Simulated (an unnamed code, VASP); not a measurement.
## TeMo18S35: VASP beside the unnamed code

```
Mo Te S
1.0
     9.50700    0.00000    0.00000
    -4.75350    8.23330    0.00000
     0.00000    0.00000   12.32400
Mo Te S
18 1 35
Direct
  0.11111 0.22222 0.25000
  0.11111 0.55556 0.25000
  0.11111 0.88889 0.25000
  0.44444 0.22222 0.25000
  0.44444 0.55556 0.25000
  0.44444 0.88889 0.25000
  0.77778 0.22222 0.25000
  0.77778 0.55556 0.25000
  0.77778 0.88889 0.25000
  0.22222 0.11111 0.75000
  0.22222 0.44444 0.75000
  0.22222 0.77778 0.75000
  0.55556 0.11111 0.75000
  0.55556 0.44444 0.75000
  0.55556 0.77778 0.75000
  0.88889 0.11111 0.75000
  0.88889 0.44444 0.75000
  0.88889 0.77778 0.75000
  0.11111 0.22222 0.62300
  0.11111 0.55556 0.62300
  0.11111 0.88889 0.62300
  0.44444 0.22222 0.62300
  0.44444 0.55556 0.62300
  0.44444 0.88889 0.62300
  0.77778 0.22222 0.62300
  0.77778 0.55556 0.62300
  0.77778 0.88889 0.62300
  0.22222 0.11111 0.12300
  0.22222 0.44444 0.12300
  0.22222 0.77778 0.12300
  0.55556 0.11111 0.12300
  0.55556 0.44444 0.12300
  0.55556 0.77778 0.12300
  0.88889 0.11111 0.12300
  0.88889 0.44444 0.12300
  0.88889 0.77778 0.12300
  0.11111 0.22222 0.87700
  0.11111 0.55556 0.87700
  0.11111 0.88889 0.87700
  0.44444 0.22222 0.87700
  0.44444 0.55556 0.87700
  0.44444 0.88889 0.87700
  0.77778 0.22222 0.87700
  0.77778 0.55556 0.87700
  0.77778 0.88889 0.87700
  0.22222 0.11111 0.37700
  0.22222 0.44444 0.37700
  0.22222 0.77778 0.37700
  0.55556 0.11111 0.37700
  0.55556 0.44444 0.37700
  0.55556 0.77778 0.37700
  0.88889 0.11111 0.37700
  0.88889 0.44444 0.37700
  0.88889 0.77778 0.37700
```

Alike in both runs: task electric field gradients; functional PBE; k mesh 3 × 3 × 2; occupations fermi-dirac, width 0.01 eV; no spin polarisation.

|  | VASP | unnamed code |
| --- | --- | --- |
| version | VASP 6.6.1 | unnamed code |
| potentials or method | VASP PAW PBE potentials, release 64 (Mo_sv, Te, S) | plane-wave PAW, scalar-relativistic |
| plane-wave cutoff (eV) | 520 | 420 |
| valence electrons in the cell | 468 | 478 |

The unnamed code gave:

| Quantity | Value |
| --- | --- |
| gap on the k mesh at the Fermi level (eV) | 0.93 |
| pressure (GPa) | 4.2 |
| traceless stress, the component that is largest in VASP (GPa) | 0.79 |
| rms of the force components (eV/Å) | 0.925 |
| size of Vzz on the site where it differs most (V/Å²) | 290.3 |

Task: Which values does VASP return?

Result: gap on the k mesh at the Fermi level (eV): 0.94; pressure (GPa): 4.1; traceless stress, the component that is largest in VASP (GPa): 0.77; rms of the force components (eV/Å): 0.928; size of Vzz on the site where it differs most (V/Å²): 280.1.

Atom by atom the forces differ by 0.005 eV/Å (rms over components). VASP's potentials hold 468 valence electrons a cell and the unnamed code's 478, so a difference there can come from the potentials and not from the codes.

Spin-orbit coupling is off throughout.

How long it took:

- unnamed code: 95 s of wall time on 4 threads of an Arm Neoverse V2, started by `dft run input.yaml --threads 4 --pin off --max-ram 8192MiB --backend cpu --events-out ev --progress --plain --runs-dir out`.

Each time is that of a single run on a host shared with other jobs, which can slow it. A time includes anything else that the run computed. The unnamed code was a development build. These times show the scale of the cost.
